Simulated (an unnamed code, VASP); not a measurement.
**One calculation of C, two programs**

```
C
1.0
     2.39622    0.00000    0.00000
    -1.19811    2.07518    0.00000
     0.00000    0.00000    3.44125
C
2
Direct
  0.34273 0.68546 0.00000
  0.65727 0.31454 0.00000
```

Change from the starting cell: mode 6 frozen in at +0.040 Å, equal normal strain along x, y and z -0.0250.

Alike in both runs: task single point; functional PBEsol; dispersion D3(BJ); k mesh 21 × 21 × 12; occupations gaussian, width 0.15 eV; no spin polarisation.

|  | VASP | unnamed code |
| --- | --- | --- |
| version | VASP 6.6.1 | unnamed code |
| potentials or method | VASP PAW PBE potentials, release 64 (C) | scalar-relativistic, plane waves, PAW |
| plane-wave cutoff (eV) | 520 | 520 |
| valence electrons in the cell | 8 | 8 |

|  | VASP | unnamed code | unnamed code less VASP |
| --- | --- | --- | --- |
| gap on the k mesh at the Fermi level (eV) | none | none | - |
| pressure (GPa) | 28.9 | 28.2 | -0.74 |
| traceless stress, the component that is largest in VASP (GPa) | 29.86 | 29.23 | -0.624 |
| rms of the force components (eV/Å) | 3.295 | 3.290 | -0.0054 |

VASP's potentials were made for PBE, not for PBEsol, and the unnamed code warns of the same on its side. Atom by atom the forces differ by 0.005 eV/Å (rms over components). A gap of «none» marks a metal or a gap that the smearing closes. Both programs put the cell under a high pressure, so it lies far from rest at this level.

Run times:

- unnamed code: 19 s of wall time on 1 thread of an Arm Neoverse N1, started by `dft run input.yaml --threads 1 --pin off --max-ram 2048MiB --backend cpu --events-out ev --progress --plain --runs-dir out`.

Each time is that of a single run on a host shared with other jobs, which can slow it. A time includes anything else that the run computed. The unnamed code was a development build. These times show the scale of the cost.
